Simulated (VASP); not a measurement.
Li2AlO:

```xyz
4
Lattice="2.8254 0.0000 0.0000 -1.4127 2.4469 0.0000 0.0000 0.0000 6.9261" Properties=species:S:1:pos:R:3 pbc="T T T"
Li    1.4127    0.8156    4.1670
Li    0.0000    0.0000    6.5122
Al    0.0000    0.0000    2.0307
O     1.4127    0.8156    0.9200
```

The cell was generated, and may not be a known phase.

* Program: VASP 6.6.1
* Task: relaxation of cell and atoms
* Functional: PBE
* Potentials or basis: VASP PAW PBE potentials, release 64 (Li_sv, Al, O)
* Cutoff: 750 eV
* k mesh: 6 × 6 × 4
* Occupations: gaussian, width 0.1 eV
* Spin: no spin polarisation

At the start: pressure 3.1 GPa; volume 11.97 Å³/atom.

Problem. How do energy, volume and symmetry change on relaxing?

Solution. Over 10 steps the energy falls by 28.9 meV/atom and the volume is 12.90 Å³/atom (+7.7 %); space group P3m1 (No. 156, to 0.1 Å) before and after.

The path:
| step | energy change (eV) | largest force (eV/Å) | pressure (GPa) | volume (Å³) |
| --- | --- | --- | --- | --- |
| 1 | 0.0000 | 0.2501 | 3.09 | 47.88 |
| 2 | -0.0716 | 0.5601 | 0.94 | 49.48 |
| 3 | -0.0869 | 0.8063 | -0.69 | 50.90 |
| 4 | -0.1093 | 0.2208 | 0.40 | 51.70 |
| 5 | -0.1112 | 0.1429 | 0.14 | 51.53 |
| 6 | -0.1133 | 0.1121 | 0.05 | 51.59 |
| 7 | -0.1137 | 0.0912 | 0.01 | 51.64 |
| 8 | -0.1147 | 0.0548 | -0.11 | 51.68 |
| 9 | -0.1150 | 0.0841 | -0.19 | 51.70 |
| 10 | -0.1156 | 0.0082 | 0.19 | 51.58 |

Final structure:
```cif
data_structure
_symmetry_space_group_name_H-M 'P 1'
_symmetry_Int_Tables_number 1
_cell_length_a 2.8279
_cell_length_b 2.8279
_cell_length_c 7.4481
_cell_angle_alpha 90.000
_cell_angle_beta 90.000
_cell_angle_gamma 120.000
_cell_volume 51.58
loop_
_atom_site_label
_atom_site_type_symbol
_atom_site_fract_x
_atom_site_fract_y
_atom_site_fract_z
_atom_site_occupancy
Li1 Li 0.66667 0.33333 0.59820 1
Li2 Li 0.00000 0.00000 0.94466 1
Al1 Al 0.00000 0.00000 0.28562 1
O1 O 0.66667 0.33333 0.13942 1
```

Caveat: the k points lie up to 0.43 Å⁻¹ apart in the final cell, too coarse for converged energies and pressures of a metal.

Timing: the PBE cell relaxation behind this (4 atoms in its input) took 2.8 min (wall time) on one MPI rank of Intel Xeon (Emerald Rapids). Launch command: `mpirun -np 1 vasp_std > vasp.out`. The host was shared, so the time is rough.
